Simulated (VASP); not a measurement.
# SiSeS in VASP: notebook

SiSeS is run at these levels: PBE, r2SCAN; tasks: single point.

All numbers are computed with VASP 6.6.1; they aren't measurements. Logs are shortened: lines on timing, memory, paths and dates and some standing lists are left out, and cuts for length are marked.

**1. The cell of the first run**

The cell holds a slab with vacuum, 3 atoms: a = 3.406 Å, b = 3.406 Å, c = 29.172 Å, α = 90.00°, β = 90.00°, γ = 120.00°.

**2. Single point, PBE**

INCAR

```
SYSTEM = SiSeS
PREC = Accurate
ENCUT = 520
EDIFF = 1E-7
ISMEAR = -1
SIGMA = 0.02
LREAL = .False.
LASPH = .True.
NELM = 60
ALGO = Normal
ISIF = 2
LWAVE = .False.
LCHARG = .False.
LDIPOL = .True.
IDIPOL = 3
DIPOL = 0.5 0.5 0.309
GGA = PE
NBANDS = 15
```

KPOINTS

```
Automatic mesh
0
Gamma
  12 12 1
  0 0 0
```

POSCAR

```
SiSeS
1.0
    3.4059254448      0.0000000000      0.0000000000
   -1.7029627224      2.9496179586      0.0000000000
    0.0000000000      0.0000000000     29.1716634352
Si S Se
1 1 1
Direct
    0.0000000000      0.0000000000      0.3102619601
    0.3333333333      0.6666666667      0.3549364693
    0.6666666667      0.3333333333      0.2603572921
```

Potentials or basis: VASP PAW PBE potentials, release 64 (Si, S, Se).

Run with:

```bash
cat potpaw_PBE.64/Si/POTCAR potpaw_PBE.64/S/POTCAR potpaw_PBE.64/Se/POTCAR > POTCAR
mpirun -np 1 vasp_std > vasp.out
```

OUTCAR:

```text
SYSTEM = SiSeS
   PREC = Accurate
   ENCUT = 520
   EDIFF = 1E-7
   ISMEAR = -1
   LREAL = .False.
   LASPH = .True.
   NELM = 60
   ISIF = 2
   GGA = PE

 ion  position               nearest neighbor table
   1  0.000  0.000  0.310-   2 2.36   2 2.36   2 2.36   3 2.45   3 2.45   3 2.45
   2  0.333  0.667  0.355-   1 2.36   1 2.36   1 2.36
   3  0.667  0.333  0.260-   1 2.45   1 2.45   1 2.45

  LATTYP: Found a hexagonal cell.
 ALAT       =     3.4059254448
 C/A-ratio  =     8.5649741628

  Lattice vectors:

 A1 = (   3.4059254448,   0.0000000000,   0.0000000000)
 A2 = (  -1.7029627224,   2.9496179586,   0.0000000000)
 A3 = (   0.0000000000,   0.0000000000,  29.1716634352)

Analysis of symmetry for initial positions (statically):
=====================================================================
 Subroutine PRICEL returns:
 Original cell was already a primitive cell.

 Routine SETGRP: Setting up the symmetry group for a
 hexagonal supercell.

 Subroutine GETGRP returns: Found  6 space group operations
 (whereof  6 operations were pure point group operations)
 out of a pool of 24 trial point group operations.

The static configuration has the point symmetry C_3v.

Analysis of symmetry for dynamics (positions and initial velocities):
=====================================================================
 Subroutine PRICEL returns:
 Original cell was already a primitive cell.

 Routine SETGRP: Setting up the symmetry group for a
 hexagonal supercell.

 Subroutine GETGRP returns: Found  6 space group operations
 (whereof  6 operations were pure point group operations)
 out of a pool of 24 trial point group operations.

The dynamic configuration has the point symmetry C_3v.

 Subroutine INISYM returns: Found  6 space group operations
 (whereof  6 operations are pure point group operations),
 and found     1 'primitive' translations

----------------------------------------------------------------------------------------

                                     Primitive cell

  volume of cell :     293.0637

  direct lattice vectors                    reciprocal lattice vectors
     3.405925445  0.000000000  0.000000000     0.293605957  0.169513478  0.000000000
    -1.702962722  2.949617959  0.000000000     0.000000000  0.339026957  0.000000000
     0.000000000  0.000000000 29.171663435     0.000000000  0.000000000  0.034279842

  length of vectors
     3.405925445  3.405925445 29.171663435     0.339026957  0.339026957  0.034279842

  position of ions in fractional coordinates (direct lattice)
     0.000000000  0.000000000  0.310261960
     0.333333333  0.666666667  0.354936469
     0.666666667  0.333333333  0.260357292

  ion indices of the primitive-cell ions
   primitive index   ion index
                 1           1
                 2           2
                 3           3

----------------------------------------------------------------------------------------

 KPOINTS: Automatic mesh

Automatic generation of k-mesh.
 Grid dimensions read from file:
 generate k-points for:   12   12    1

 Generating k-lattice:

  Cartesian coordinates                     Fractional coordinates (reciprocal lattice)
     0.024467163  0.014126123  0.000000000     0.083333333  0.000000000  0.000000000
     0.000000000  0.028252246  0.000000000     0.000000000  0.083333333  0.000000000
     0.000000000  0.000000000  0.034279842     0.000000000  0.000000000  1.000000000

  Length of vectors
     0.028252246  0.028252246  0.034279842

  Shift w.r.t. Gamma in fractional coordinates (k-lattice)
     0.000000000  0.000000000  0.000000000

 Subroutine IBZKPT returns following result:
 ===========================================

 Found     19 irreducible k-points:

 Following reciprocal coordinates:
            Coordinates               Weight
  0.000000  0.000000  0.000000      1.000000
  0.083333  0.000000  0.000000      6.000000
  0.166667  0.000000  0.000000      6.000000
  0.250000  0.000000  0.000000      6.000000
  0.333333  0.000000  0.000000      6.000000
  0.416667  0.000000  0.000000      6.000000
[... 11 lines left out ...]
  0.333333  0.250000  0.000000     12.000000
  0.333333  0.333333  0.000000      2.000000
   k-points           NKPTS =     19   k-points in BZ     NKDIM =     19   number of bands    NBANDS=     15
   number of dos      NEDOS =    301   number of ions     NIONS =      3
   total plane-waves  NPLWV = 175616
   dimension x,y,z NGX =    28 NGY =   28 NGZ =  224
   dimension x,y,z NGXF=    56 NGYF=   56 NGZF=  448
   ions per type =               1   1   1
   NGX,Y,Z   is equivalent  to a cutoff of  13.67, 13.67, 12.77 a.u.
   NGXF,Y,Z  is equivalent  to a cutoff of  27.33, 27.33, 25.53 a.u.
 SYSTEM =  SiSeS
   PREC   = accura    normal or accurate (medium, high low for compatibility)
   ISTART =      0    job   : 0-new  1-cont  2-samecut
   ICHARG =      2    charge: 1-file 2-atom 10-const
   ISPIN  =      1    spin polarized calculation?
   LNONCOLLINEAR =      F non collinear calculations
   LSORBIT =      F    spin-orbit coupling
   LASPH  =      T    aspherical Exc in radial PAW
   ENCUT  =  520.0 eV  38.22 Ry    6.18 a.u.   6.33  6.33 54.24*2*pi/ulx,y,z
   NELM   =     60;   NELMIN=  2; NELMDL= -5     # of ELM steps
   EDIFF  = 0.1E-06   stopping-criterion for ELM
   LREAL  =      F    real-space projection
   EDIFFG = 0.1E-05   stopping-criterion for IOM
   NSW    =      0    number of steps for IOM
   IBRION =     -1    ionic relax: 0-MD 1-quasi-New 2-CG
   NFREE  =      0    steps in history (QN), initial steepest desc. (CG)
   ISIF   =      2    stress and relaxation
   ISYM   =      2    0-nonsym 1-usesym 2-fastsym
   POTIM  = 0.5000    time-step for ionic-motion
   TEBEG  =    0.0;   TEEND  =   0.0 temperature during run
   PSTRESS=    0.0 pullay stress
   NELECT =      16.0000    total number of electrons
   NUPDOWN=      -1.0000    fix difference up-down
   EMIN   =  10.00;   EMAX   =-10.00  energy-range for DOS
   EFERMI =   0.00;   METHOD = LEGACY
   ISMEAR =    -1;   SIGMA  =   0.02  broadening in eV -4-tet -1-fermi 0-gaus
   EFERMI_NEDOS =   21; number of points for ismear=-14 and -15
   IALGO  =     38    algorithm
   IMIX   =      4    mixing-type and parameters
     AMIX     =   0.40;   BMIX     =  1.00
     AMIX_MAG =   1.60;   BMIX_MAG =  1.00
  volume/ion in A,a.u.               =      97.69       659.23
  Fermi-wavevector in a.u.,A,eV,Ry     =   0.621051  1.173617  5.247831  0.385705
  Thomas-Fermi vector in A             =   1.680419
   LORBIT       =      0    0 simple, 1 ext, 2 COOP (PROOUT), +10 PAW based schemes
   GGA     = PE    functional components
   LHFCALC =     F    Hartree Fock is set to
   AEXX    =    0.0000 exact exchange contribution
   IVDW    =     0    specifies the selected vdW correction
   LEPSILON=     F    determine dielectric tensor
   LRPA    =     F    only Hartree local field effects (RPA)
 non-spin polarized calculation
  energy-cutoff  :      520.00
  volume of cell :      293.06
 maximum number of plane-waves:      7939
 NGX is ok and might be reduce to    28
   NGX = 13   NGY = 13   NGZ =109

 number of electron      16.0000000 magnetization

 dipolmoment           0.000000      0.000000      0.017325 electrons x Angstroem

 Free energy of the ion-electron system (eV)
  ---------------------------------------------------
  ext. energy  EPLUGINS =         0.00000000
  ---------------------------------------------------
  free energy    TOTEN  =       -14.28326563 eV

  energy without entropy =      -14.28326563  energy(sigma->0) =      -14.28326563

 E-fermi :  -3.3116     XC(G=0):  -2.3197

 val. band max:       -3.6575592699   @ k =   0.0833   0.0000   0.0000
 cond. band min:      -2.9807590673   @ k =   0.5000   0.0000   0.0000
 fundamental gap:      0.6768002025
 Fermi energy:        -3.3115917992

 k-point     1 :       0.0000    0.0000    0.0000
  band No.  band energies     occupation
      1     -18.8948      2.00000
      2     -16.6427      2.00000
      3      -9.5612      2.00000
      4      -5.1608      2.00000
      5      -4.8718      2.00000
      6      -4.8718      2.00000
      7      -3.6969      2.00000
      8      -3.6969      2.00000
      9      -1.0345      0.00000
     10       0.2191      0.00000
     11       0.8734      0.00000
     12       0.8734      0.00000
     13       1.5514      0.00000
     14       1.8915      0.00000
     15       2.2008      0.00000

 k-point     2 :       0.0833    0.0000    0.0000
  band No.  band energies     occupation
      1     -18.7991      2.00000
      2     -16.5769      2.00000
      3      -9.5272      2.00000
      4      -5.6137      2.00000
      5      -5.1262      2.00000
      6      -5.1037      2.00000
      7      -4.2702      2.00000
      8      -3.6576      2.00000
      9      -0.6047      0.00000
     10       0.5294      0.00000
     11       0.9691      0.00000
     12       1.0555      0.00000
     13       1.7889      0.00000
     14       2.0075      0.00000
     15       2.3278      0.00000
[... 275 lines left out ...]
      3     -11.8205      2.00000
      4      -8.9944      2.00000
      5      -8.4390      2.00000
      6      -7.5739      2.00000
      7      -5.3033      2.00000
      8      -4.7334      2.00000
      9      -1.2968      0.00000
     10       1.6419      0.00000
     11       2.5112      0.00000
     12       3.0337      0.00000
     13       3.6637      0.00000
     14       4.9805      0.00000
     15       5.5057      0.00000

 k-point    19 :       0.3333    0.3333    0.0000
  band No.  band energies     occupation
      1     -15.9047      2.00000
      2     -15.7537      2.00000
      3     -11.9772      2.00000
      4      -8.7879      2.00000
      5      -8.4848      2.00000
      6      -8.1662      2.00000
      7      -5.1044      2.00000
      8      -4.8887      2.00000
      9      -1.3241      0.00000
     10       2.0579      0.00000
     11       2.2570      0.00000
     12       3.2213      0.00000
     13       4.7871      0.00000
     14       4.9400      0.00000
     15       5.4920      0.00000

------------------------ aborting loop because EDIFF is reached ----------------------------------------

 vacuum level on the upper side and lower side of the slab       (xc-potential included)         0.141        -0.166

  FORCE on cell =-STRESS in cart. coord.  units (eV):
  Direction    XX          YY          ZZ          XY          YZ          ZX
  --------------------------------------------------------------------------------------
  -------------------------------------------------------------------------------------
  Total       -0.0101439     -0.0101439      0.0021277      0.0000000      0.0000000      0.0000000
  in kB       -0.0554568     -0.0554568      0.0116319      0.0000000      0.0000000      0.0000000
  external PRESSURE =      -0.0330939 kB  Pullay stress =       0.0000000 kB

 VOLUME and BASIS-vectors are now :
 -----------------------------------------------------------------------------
  energy-cutoff  :      520.00
  volume of cell :      293.06
      direct lattice vectors                 reciprocal lattice vectors
     3.405925445  0.000000000  0.000000000     0.293605957  0.169513478  0.000000000
    -1.702962722  2.949617959  0.000000000     0.000000000  0.339026957  0.000000000
     0.000000000  0.000000000 29.171663435     0.000000000  0.000000000  0.034279842

 POSITION                                       TOTAL-FORCE (eV/Angst)
 -----------------------------------------------------------------------------------
      0.00000      0.00000      9.05086         0.000000      0.000000      0.035769
     -0.00000      1.96641     10.35409        -0.000000     -0.000000     -0.014583
      1.70296      0.98321      7.59506        -0.000000      0.000000     -0.021186
 -----------------------------------------------------------------------------------
    total drift:                               -0.000000     -0.000000     -0.000042

  FREE ENERGIE OF THE ION-ELECTRON SYSTEM (eV)
  ---------------------------------------------------
  free  energy   TOTEN  =       -14.2832656273 eV

  energy  without entropy=      -14.2832656253  energy(sigma->0) =      -14.28326563

 vacuum level on the upper side and lower side of the slab         2.306         1.992
```

Wall time 83 s (1 thread of Intel Xeon 6975P-C (Granite Rapids), shared host); peak memory 0.47 GiB.

Results:

- Free energy: -14.2833 eV
- Largest force: 0.036 eV/Å
- Band gap on the k mesh: 0.68 eV (least direct gap 1.41 eV)

Forces in eV/Å, atoms in the order of the input:
```
Si   0.000  0.000  0.036
S    0.000  0.000 -0.015
Se   0.000  0.000 -0.021
```

**3. Single point, r2SCAN**

This run uses another cell than the first one.

POSCAR

```
SiSeS
1.0
    3.3923941875      0.0000000000      0.0000000000
   -1.6961970938      2.9378995460      0.0000000000
    0.0000000000      0.0000000000     29.1716634352
Si S Se
1 1 1
Direct
    0.0000000000      0.0000000000      0.3102007697
    0.3333333333      0.6666666667      0.3544683643
    0.6666666667      0.3333333333      0.2608865874
```

INCAR.step1

```
SYSTEM = SiSeS
PREC     = Accurate       ! precision mode
ENCUT    = 520            ! plane-wave cutoff, eV
ISMEAR   = -1             ! smearing method
SIGMA    = 0.02           ! smearing width, eV
LREAL    = .False.        ! projectors in reciprocal space
LASPH    = .True.         ! aspherical terms in the spheres
NELM     = 60             ! most SCF steps
LDIPOL   = .True.       
IDIPOL   = 3            
DIPOL    = 0.5 0.5 0.309
NBANDS   = 15             ! bands
GGA      = PE             ! functional
ALGO     = Normal         ! electronic algorithm
EDIFF    = 1E-4           ! SCF threshold, eV
LWAVE    = .True.         ! write WAVECAR
LCHARG   = .False.        ! write CHGCAR
```

INCAR.step2

```
SYSTEM = SiSeS
PREC     = Accurate       ! precision mode
ENCUT    = 520            ! plane-wave cutoff, eV
EDIFF    = 1E-6           ! SCF threshold, eV
ISMEAR   = -1             ! smearing method
SIGMA    = 0.02           ! smearing width, eV
LREAL    = .False.        ! projectors in reciprocal space
LASPH    = .True.         ! aspherical terms in the spheres
NELM     = 60             ! most SCF steps
ALGO     = Normal         ! electronic algorithm
ISIF     = 2              ! what is computed and relaxed
LWAVE    = .False.        ! write WAVECAR
LCHARG   = .True.         ! write CHGCAR
LDIPOL   = .True.       
IDIPOL   = 3            
DIPOL    = 0.5 0.5 0.309
METAGGA  = R2SCAN         ! meta-GGA
LMIXTAU  = .True.       
LELF     = .True.         ! ELF
LVHAR    = .True.       
LVACPOTAV= .True.       
NBANDS   = 15             ! bands
ISTART   = 1
```

KPOINTS is that of step 2.

Potentials or basis: VASP PAW PBE potentials, release 64 (Si, S, Se).

Run with:

```bash
cat potpaw_PBE.64/Si/POTCAR potpaw_PBE.64/S/POTCAR potpaw_PBE.64/Se/POTCAR > POTCAR
cp INCAR.step1 INCAR
mpirun -np 1 vasp_std > vasp.out
cp INCAR.step2 INCAR
mpirun -np 1 vasp_std > vasp.out
```

It took 3.6 min on 1 thread of Intel Xeon 6975P-C (Granite Rapids), shared host; peak memory 0.51 GiB.

It converged, with:

* Free energy: -32.4736 eV
* Largest force: 0.025 eV/Å
* Band gap on the k mesh: 1.06 eV (least direct gap 1.81 eV)

Forces in eV/Å, atoms in the order of the input:
```
Si   0.000  0.000  0.025
S    0.000  0.000 -0.015
Se   0.000  0.000 -0.010
```

Levels at points of the mesh, in eV from the valence-band top:
```csv
k point,band 4,band 5,band 6,band 7,band 8,band 9,band 10,band 11,band 12,band 13
"(0.00, 0.00, 0.00)",-1.49,-1.26,-1.26,-0.05,-0.05,3.30,4.52,4.97,4.97,5.88
"(0.50, 0.00, 0.00)",-6.08,-3.41,-2.96,-1.31,-0.74,1.06,4.93,5.58,6.54,6.85
```

Caveat: the PAW data sets were made with another functional, which shifts forces and pressure a little.
